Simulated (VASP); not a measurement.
# Sr2GePd2 (I4/mmm) in VASP: further runs

Runs on Sr2GePd2. Level: PBE. Tasks: single point.

Everything below comes from runs of VASP 6.6.1. Logs are shortened: lines on timing, memory, paths and dates and some standing lists are left out, and cuts for length are marked.

## (1) The cell of the first run

Symmetry: I4/mmm, No. 139, tetragonal system. Conventional cell: a = 5.977 Å, b = 5.977 Å, c = 7.609 Å, α = 90.00°, β = 90.00°, γ = 90.00°. Sr (site symmetry -4m2) has 4 Pd at 3.04 Å and 4 Ge at 3.54 Å and 2 Sr at 3.80 Å within 4.0 Å. Within 3.2 Å of Ge (site symmetry 4/mmm) lie 2 Pd at 2.45 Å. Within 3.2 Å of Pd (site symmetry 4mm) lie 1 Ge at 2.45 Å and 1 Pd at 2.71 Å and 4 Sr at 3.04 Å.

## (2) Single point, PBE

INCAR reads:

```
SYSTEM = Sr2GePd2
PREC     = Accurate       ! precision mode
ENCUT    = 520            ! plane-wave cutoff, eV
EDIFF    = 1E-7           ! SCF threshold, eV
ISMEAR   = 0              ! smearing method
SIGMA    = 0.1            ! smearing width, eV
LREAL    = .False.        ! projectors in reciprocal space
LASPH    = .True.         ! aspherical terms in the spheres
NELM     = 80             ! most SCF steps
ALGO     = Fast           ! electronic algorithm
ISIF     = 2              ! what is computed and relaxed
LWAVE    = .False.        ! write WAVECAR
LCHARG   = .True.         ! write CHGCAR
GGA      = PE             ! functional
LELF     = .True.         ! ELF
LVHAR    = .True.       
NBANDS   = 35             ! bands
```

KPOINTS reads:

```
Automatic mesh
0
Gamma
  10 10 10
  0 0 0
```

POSCAR reads:

```
Sr2GePd2
1.0
   -2.9884314511      2.9884314511      3.8046115689
    2.9884314511     -2.9884314511      3.8046115689
    2.9884314511      2.9884314511     -3.8046115689
Sr Ge Pd
2 1 2
Direct
    0.2500000000      0.7500000000      0.5000000000
    0.7500000000      0.2500000000      0.5000000000
    0.0000000000      0.0000000000      0.0000000000
    0.6778197483      0.6778197483      0.0000000000
    0.3221802517      0.3221802517      0.0000000000
```

Potentials or basis: VASP PAW PBE potentials, release 64 (Sr_sv, Ge_d, Pd).

Launch:

```
> cat potpaw_PBE.64/Sr_sv/POTCAR potpaw_PBE.64/Ge_d/POTCAR potpaw_PBE.64/Pd/POTCAR > POTCAR
> mpirun -np 1 vasp_std > vasp.out
```

OUTCAR:

```text
SYSTEM = Sr2GePd2
   PREC = Accurate
   ENCUT = 520
   EDIFF = 1E-7
   ISMEAR = 0
   LREAL = .False.
   LASPH = .True.
   NELM = 80
   ISIF = 2
   GGA = PE

 ion  position               nearest neighbor table
   1  0.250  0.750  0.500-   4 3.04   5 3.04   5 3.04   4 3.04   3 3.54   3 3.54   3 3.54   3 3.54
                             2 3.80   2 3.80   2 4.23   2 4.23   2 4.23   2 4.23
   2  0.750  0.250  0.500-   4 3.04   5 3.04   5 3.04   4 3.04   3 3.54   3 3.54   3 3.54   3 3.54
                             1 3.80   1 3.80   1 4.23   1 4.23   1 4.23   1 4.23
   3  0.000  0.000  0.000-   4 2.45   5 2.45   2 3.54   1 3.54   2 3.54   1 3.54   1 3.54   2 3.54
                             1 3.54   2 3.54
   4  0.678  0.678  0.000-   3 2.45   5 2.71   1 3.04   2 3.04   1 3.04   2 3.04
   5  0.322  0.322  0.000-   3 2.45   4 2.71   1 3.04   2 3.04   1 3.04   2 3.04

  LATTYP: Found a body centered tetragonal cell.
 ALAT       =     5.9768629022
 C/A-ratio  =     1.2731132138

  Lattice vectors:

 A1 = (  -2.9884314511,   2.9884314511,   3.8046115689)
 A2 = (   2.9884314511,  -2.9884314511,   3.8046115689)
 A3 = (   2.9884314511,   2.9884314511,  -3.8046115689)

Analysis of symmetry for initial positions (statically):
=====================================================================
 Subroutine PRICEL returns:
 Original cell was already a primitive cell.

 Routine SETGRP: Setting up the symmetry group for a
 body centered tetragonal supercell.

 Subroutine GETGRP returns: Found 16 space group operations
 (whereof 16 operations were pure point group operations)
 out of a pool of 16 trial point group operations.

The static configuration has the point symmetry D_4h.

Analysis of symmetry for dynamics (positions and initial velocities):
=====================================================================
 Subroutine PRICEL returns:
 Original cell was already a primitive cell.

 Routine SETGRP: Setting up the symmetry group for a
 body centered tetragonal supercell.

 Subroutine GETGRP returns: Found 16 space group operations
 (whereof 16 operations were pure point group operations)
 out of a pool of 16 trial point group operations.

The dynamic configuration has the point symmetry D_4h.

 Subroutine INISYM returns: Found 16 space group operations
 (whereof 16 operations are pure point group operations),
 and found     1 'primitive' translations

----------------------------------------------------------------------------------------

                                     Primitive cell

  volume of cell :     135.9117

  direct lattice vectors                    reciprocal lattice vectors
    -2.988431451  2.988431451  3.804611569     0.000000000  0.167311852  0.131419461
     2.988431451 -2.988431451  3.804611569     0.167311852  0.000000000  0.131419461
     2.988431451  2.988431451 -3.804611569     0.167311852  0.167311852  0.000000000

  length of vectors
     5.686520401  5.686520401  5.686520401     0.212754155  0.212754155  0.236614690

  position of ions in fractional coordinates (direct lattice)
     0.250000000  0.750000000  0.500000000
     0.750000000  0.250000000  0.500000000
     0.000000000  0.000000000  0.000000000
     0.677819748  0.677819748  0.000000000
     0.322180252  0.322180252  0.000000000

  ion indices of the primitive-cell ions
   primitive index   ion index
                 1           1
                 2           2
                 3           3
                 4           4
                 5           5

----------------------------------------------------------------------------------------

 KPOINTS: Automatic mesh

Automatic generation of k-mesh.
 Grid dimensions read from file:
 generate k-points for:   10   10   10

 Generating k-lattice:

  Cartesian coordinates                     Fractional coordinates (reciprocal lattice)
     0.000000000  0.016731185  0.013141946     0.100000000  0.000000000 -0.000000000
     0.016731185  0.000000000  0.013141946     0.000000000  0.100000000 -0.000000000
     0.016731185  0.016731185  0.000000000     0.000000000  0.000000000  0.100000000

  Length of vectors
     0.021275415  0.021275415  0.023661469

  Shift w.r.t. Gamma in fractional coordinates (k-lattice)
     0.000000000  0.000000000  0.000000000

 Subroutine IBZKPT returns following result:
 ===========================================

 Found    102 irreducible k-points:

 Following reciprocal coordinates:
            Coordinates               Weight
  0.000000  0.000000  0.000000      1.000000
  0.100000 -0.000000  0.000000      8.000000
  0.200000 -0.000000  0.000000      8.000000
  0.300000 -0.000000  0.000000      8.000000
  0.400000  0.000000  0.000000      8.000000
  0.500000 -0.000000  0.000000      4.000000
[... 16 lines left out ...]
  0.300000  0.300000  0.000000      8.000000
  0.400000  0.300000  0.000000     16.000000
 [... further k-points ...]
   k-points           NKPTS =    102   k-points in BZ     NKDIM =    102   number of bands    NBANDS=     35
   number of dos      NEDOS =    301   number of ions     NIONS =      5
   total plane-waves  NPLWV =  74088
   dimension x,y,z NGX =    42 NGY =   42 NGZ =   42
   dimension x,y,z NGXF=    84 NGYF=   84 NGZF=   84
   ions per type =               2   1   2
   NGX,Y,Z   is equivalent  to a cutoff of  12.28, 12.28, 12.28 a.u.
   NGXF,Y,Z  is equivalent  to a cutoff of  24.56, 24.56, 24.56 a.u.
 SYSTEM =  Sr2GePd2
   PREC   = accura    normal or accurate (medium, high low for compatibility)
   ISTART =      0    job   : 0-new  1-cont  2-samecut
   ICHARG =      2    charge: 1-file 2-atom 10-const
   ISPIN  =      1    spin polarized calculation?
   LNONCOLLINEAR =      F non collinear calculations
   LSORBIT =      F    spin-orbit coupling
   LASPH  =      T    aspherical Exc in radial PAW
   ENCUT  =  520.0 eV  38.22 Ry    6.18 a.u.  10.57 10.57 10.57*2*pi/ulx,y,z
   NELM   =     80;   NELMIN=  2; NELMDL= -5     # of ELM steps
   EDIFF  = 0.1E-06   stopping-criterion for ELM
   LREAL  =      F    real-space projection
   EDIFFG = 0.1E-05   stopping-criterion for IOM
   NSW    =      0    number of steps for IOM
   IBRION =     -1    ionic relax: 0-MD 1-quasi-New 2-CG
   NFREE  =      0    steps in history (QN), initial steepest desc. (CG)
   ISIF   =      2    stress and relaxation
   ISYM   =      2    0-nonsym 1-usesym 2-fastsym
   POTIM  = 0.5000    time-step for ionic-motion
   TEBEG  =    0.0;   TEEND  =   0.0 temperature during run
   PSTRESS=    0.0 pullay stress
   NELECT =      54.0000    total number of electrons
   NUPDOWN=      -1.0000    fix difference up-down
   EMIN   =  10.00;   EMAX   =-10.00  energy-range for DOS
   EFERMI =   0.00;   METHOD = LEGACY
   ISMEAR =     0;   SIGMA  =   0.10  broadening in eV -4-tet -1-fermi 0-gaus
   EFERMI_NEDOS =   21; number of points for ismear=-14 and -15
   IALGO  =     68    algorithm
   IMIX   =      4    mixing-type and parameters
     AMIX     =   0.40;   BMIX     =  1.00
     AMIX_MAG =   1.60;   BMIX_MAG =  1.00
  volume/ion in A,a.u.               =      27.18       183.44
  Fermi-wavevector in a.u.,A,eV,Ry     =   1.203521  2.274325 19.707543  1.448464
  Thomas-Fermi vector in A             =   2.339272
   LORBIT       =      0    0 simple, 1 ext, 2 COOP (PROOUT), +10 PAW based schemes
   GGA     = PE    functional components
   LHFCALC =     F    Hartree Fock is set to
   AEXX    =    0.0000 exact exchange contribution
   IVDW    =     0    specifies the selected vdW correction
   LEPSILON=     F    determine dielectric tensor
   LRPA    =     F    only Hartree local field effects (RPA)
 non-spin polarized calculation
 RMM-DIIS sequential band-by-band and
 Gauss-broadening in eV      SIGMA  =   0.10
  energy-cutoff  :      520.00
  volume of cell :      135.91
 maximum number of plane-waves:      3680
   NGX = 21   NGY = 21   NGZ = 21

 number of electron      53.9999986 magnetization

 Free energy of the ion-electron system (eV)
  ---------------------------------------------------
  ext. energy  EPLUGINS =         0.00000000
  ---------------------------------------------------
  free energy    TOTEN  =       -20.44359894 eV

  energy without entropy =      -20.42565511  energy(sigma->0) =      -20.43462702

 E-fermi :   4.0093     XC(G=0):  -9.5976

 val. band max:        3.9892232188   @ k =  -0.2000  -0.3000   0.2000
 cond. band min:       4.0109923859   @ k =  -0.4000   0.4000   0.2000
 fundamental gap:      0.0217691670
 Fermi energy:         4.0092824827

 k-point     1 :       0.0000    0.0000    0.0000
  band No.  band energies     occupation
      1     -31.3506      2.00000
      2     -31.3171      2.00000
      3     -20.3372      2.00000
      4     -20.3286      2.00000
      5     -20.2270      2.00000
      6     -20.2270      2.00000
[... 27 lines left out ...]
     34       7.7761      0.00000
     35       8.3460      0.00000

 k-point     2 :       0.1000   -0.0000    0.0000
  band No.  band energies     occupation
      1     -31.3497      2.00000
      2     -31.3179      2.00000
      3     -20.3372      2.00000
      4     -20.3286      2.00000
      5     -20.2270      2.00000
      6     -20.2270      2.00000
[... 27 lines left out ...]
     34       7.7417      0.00000
     35       8.2447      0.00000

 k-point     3 :       0.2000   -0.0000    0.0000
  band No.  band energies     occupation
      1     -31.3471      2.00000
      2     -31.3201      2.00000
      3     -20.3371      2.00000
      4     -20.3286      2.00000
      5     -20.2270      2.00000
      6     -20.2269      2.00000
[... 27 lines left out ...]
     34       7.9402      0.00000
     35       7.9865      0.00000
[... 723 lines left out ...]
 k-point    23 :       0.3000    0.3000    0.0000
  band No.  band energies     occupation
      1     -31.3343      2.00000
      2     -31.3316      2.00000
      3     -20.3370      2.00000
      4     -20.3286      2.00000
      5     -20.2268      2.00000
      6     -20.2267      2.00000
[... 27 lines left out ...]
     34       7.6642      0.00000
     35       8.4399      0.00000

 k-point    24 :       0.4000    0.3000    0.0000
  band No.  band energies     occupation
      1     -31.3382      2.00000
      2     -31.3275      2.00000
      3     -20.3371      2.00000
      4     -20.3286      2.00000
      5     -20.2268      2.00000
      6     -20.2267      2.00000
[... 27 lines left out ...]
     34       7.7041      0.00000
     35       8.2740      0.00000

 [... further k-points ...]

------------------------ aborting loop because EDIFF is reached ----------------------------------------

  FORCE on cell =-STRESS in cart. coord.  units (eV):
  Direction    XX          YY          ZZ          XY          YZ          ZX
  --------------------------------------------------------------------------------------
  -------------------------------------------------------------------------------------
  Total        0.1638639      0.1638639      0.0667998      0.0000000      0.0000000      0.0000000
  in kB        1.9316881      1.9316881      0.7874606      0.0000000      0.0000000      0.0000000
  external PRESSURE =       1.5502789 kB  Pullay stress =       0.0000000 kB

 VOLUME and BASIS-vectors are now :
 -----------------------------------------------------------------------------
  energy-cutoff  :      520.00
  volume of cell :      135.91
      direct lattice vectors                 reciprocal lattice vectors
    -2.988431451  2.988431451  3.804611569     0.000000000  0.167311852  0.131419461
     2.988431451 -2.988431451  3.804611569     0.167311852  0.000000000  0.131419461
     2.988431451  2.988431451 -3.804611569     0.167311852  0.167311852  0.000000000

 POSITION                                       TOTAL-FORCE (eV/Angst)
 -----------------------------------------------------------------------------------
      2.98843      0.00000      1.90231        -0.000000     -0.000000     -0.000000
      0.00000      2.98843      1.90231        -0.000000     -0.000000     -0.000000
      0.00000      0.00000      0.00000        -0.000000     -0.000000     -0.000000
      0.00000      0.00000      5.15768        -0.000000     -0.000000     -0.027425
      0.00000      0.00000      2.45154         0.000000      0.000000      0.027425
 -----------------------------------------------------------------------------------
    total drift:                               -0.000000     -0.000000      0.000000

  FREE ENERGIE OF THE ION-ELECTRON SYSTEM (eV)
  ---------------------------------------------------
  free  energy   TOTEN  =       -20.4435989407 eV

  energy  without entropy=      -20.4256551092  energy(sigma->0) =      -20.43462702
```

Run time: 19 min. Hardware: 1 thread of Intel Xeon 6975P-C (Granite Rapids), shared host; peak memory 0.62 GiB.

Results:

```
Free energy            : -20.4436 eV
Pressure               : 0.2 GPa
Largest force          : 0.027 eV/Å
Band gap on the k mesh : zero (bands 27 and 28 overlap by 1.12 eV)
```

Forces in eV/Å, atoms in the order of the input:
```
Sr   0.000  0.000  0.000
Sr   0.000  0.000  0.000
Ge   0.000  0.000  0.000
Pd   0.000  0.000 -0.027
Pd   0.000  0.000  0.027
```

## (3) Single point, PBE

INCAR is that of step 2.

KPOINTS is that of step 2.

POSCAR is that of step 2.

Potentials or basis: VASP PAW PBE potentials, release 64 (Sr_sv, Ge_d, Pd).

Launch:

```
> cat potpaw_PBE.64/Sr_sv/POTCAR potpaw_PBE.64/Ge_d/POTCAR potpaw_PBE.64/Pd/POTCAR > POTCAR
> mpirun -np 1 vasp_std > vasp.out
```

Wall time 23 min (1 thread of Intel Xeon 6975P-C (Granite Rapids), shared host); peak memory 0.61 GiB.

It converged, with:

```yaml
Free_energy: -20.4436 eV
Pressure: 0.2 GPa
Largest_force: 0.027 eV/Å
Band_gap_on_the_k_mesh: zero (bands 27 and 28 overlap by 1.12 eV)
```

Forces in eV/Å, atoms in the order of the input:
```
Sr   0.000  0.000  0.000
Sr   0.000  0.000  0.000
Ge   0.000  0.000  0.000
Pd   0.000  0.000 -0.027
Pd   0.000  0.000  0.027
```

Stress tensor (GPa, compression positive):
```
0.19 0.00 0.00
0.00 0.19 0.00
0.00 0.00 0.08
```

Levels at points of the mesh, in eV from the Fermi level:
```
           k point  band 23  band 24  band 25  band 26  band 27  band 28  band 29  band 30  band 31  band 32
(0.00, 0.00, 0.00)    -1.98    -1.96    -1.69    -1.59     0.02     0.02     1.27     2.94     2.95     2.95
(0.50, 0.00, 0.00)    -2.20    -1.94    -1.93    -0.33     0.22     0.84     0.97     1.51     2.16     3.17
(0.50, 0.50, 0.00)    -2.20    -2.13    -2.05    -1.64    -0.94     0.28     1.20     2.08     2.23     3.49
(0.50, 0.50, 0.50)    -2.17    -1.98    -1.98    -1.72    -0.90    -0.90     1.12     2.81     2.81     3.71
```

The gap in the log of VASP goes by the Fermi energy; the results here count the filled bands.